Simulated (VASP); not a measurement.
P:

```
P
1.0
     1.65500   -5.25000    0.00000
     1.65500    5.25000    0.00000
     0.00000    0.00000    4.38000
P
4
Direct
  0.09800 0.90200 0.91000
  0.59800 0.40200 0.59000
  0.90200 0.09800 0.09000
  0.40200 0.59800 0.41000
```

```yaml
Program: VASP 6.6.1
Task: relaxation of cell and atoms
Functional: PBE
Potentials_or_basis: VASP PAW PBE potentials, release 64 (P)
Cutoff: 600 eV
k_mesh: 6 × 6 × 4
Occupations: fermi-dirac, width 0.05 eV
Spin: no spin polarisation
```

At the start: pressure 5.9 GPa; volume 19.03 Å³/atom.

Q: How do energy, volume and symmetry change on relaxing?

A: Over 19 steps the energy falls by 35.8 meV/atom and the volume is 21.24 Å³/atom (+11.6 %); space group Cmce (No. 64, to 0.1 Å) before and after.

Step by step:
```tsv
step	energy change (eV)	largest force (eV/Å)	pressure (GPa)	volume (Å³)
1	0.0000	0.9380	5.91	76.11
2	-0.0529	0.6127	-4.09	84.11
3	-0.1266	0.0367	-0.30	80.51
4	-0.1266	0.0498	-0.20	80.42
5	-0.1333	0.0802	-0.02	80.30
6	-0.1336	0.0971	0.03	80.27
7	-0.1349	0.0499	0.21	80.29
8	-0.1352	0.0484	0.34	80.30
9	-0.1361	0.0462	0.30	80.52
10	-0.1385	0.0389	0.19	81.17
11	-0.1412	0.0243	0.00	82.47
12	-0.1408	0.0134	-0.28	85.10
13	-0.1419	0.0095	-0.12	83.65
14	-0.1426	0.0096	0.19	83.95
15	-0.1426	0.0069	0.15	83.91
16	-0.1429	0.0514	-0.03	84.41
17	-0.1429	0.0382	0.01	84.30
18	-0.1432	0.0197	-0.02	84.62
19	-0.1433	0.0061	-0.05	84.97
```

Final structure:
```
CELL_PARAMETERS angstrom
1.65884 -5.63441 0.00000
1.65884 5.63441 0.00000
0.00000 0.00000 4.54529
ATOMIC_POSITIONS crystal
P 0.09390 0.90610 0.91370
P 0.59390 0.40610 0.58630
P 0.90610 0.09390 0.08630
P 0.40610 0.59390 0.41370
```

The PBE cell relaxation behind this (4 atoms in its input) took 18 min (wall time) on one MPI rank of Intel Xeon 8259CL. Command: `mpirun -np 1 vasp_std > vasp.out`. The host was shared with other jobs.
